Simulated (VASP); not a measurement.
# InP: vibrations by perturbation theory with LDA

The system is InP.

```
In P
1.0
     0.00000    2.91402    2.91402
     2.91402    0.00000    2.91402
     2.91402    2.91402    0.00000
In P
1 1
Direct
  0.00000 0.00000 0.00000
  0.75000 0.75000 0.75000
```

```json
{
 "Program": "VASP 6.6.1",
 "Task": "vibrations by perturbation theory",
 "Functional": "LDA",
 "Potentials or basis": "VASP PAW LDA potentials, release 64 (In_d, P)",
 "Cutoff": "500 eV",
 "k mesh": "8 × 8 × 8",
 "Occupations": "gaussian, width 0.01 eV",
 "Spin": "no spin polarisation",
 "Dipole correction": "no",
 "Further INCAR settings": "ALGO = Normal; EDIFF = 1e-08; IBRION = 8; NSW = 1"
}
```

The electronic dielectric tensor (diagonal) is 17.75, the born charges (mean of the diagonal) is In +2.59; P -2.59 e and the highest phonon frequency at Γ, LO-TO splitting left out is 303 cm⁻¹.

Phonon frequencies in cm⁻¹ (negative: imaginary):
```
              q point        frequencies
(0.000, 0.000, 0.000)  0 0 0 303 303 303
```

Electronic dielectric tensor:
```
17.75  0.00  0.00
 0.00 17.75  0.00
 0.00  0.00 17.75
```

Born effective charge tensors (e):
atom 1, In
```
2.59 0.00 0.00
0.00 2.59 0.00
0.00 0.00 2.59
```
atom 2, P
```
-2.59  0.00  0.00
 0.00 -2.59  0.00
 0.00  0.00 -2.59
```

It took 9.1 min on 1 thread of Intel(R) Xeon(R) Processor (Emerald Rapids), on a shared host, peak memory 0.29 GiB.
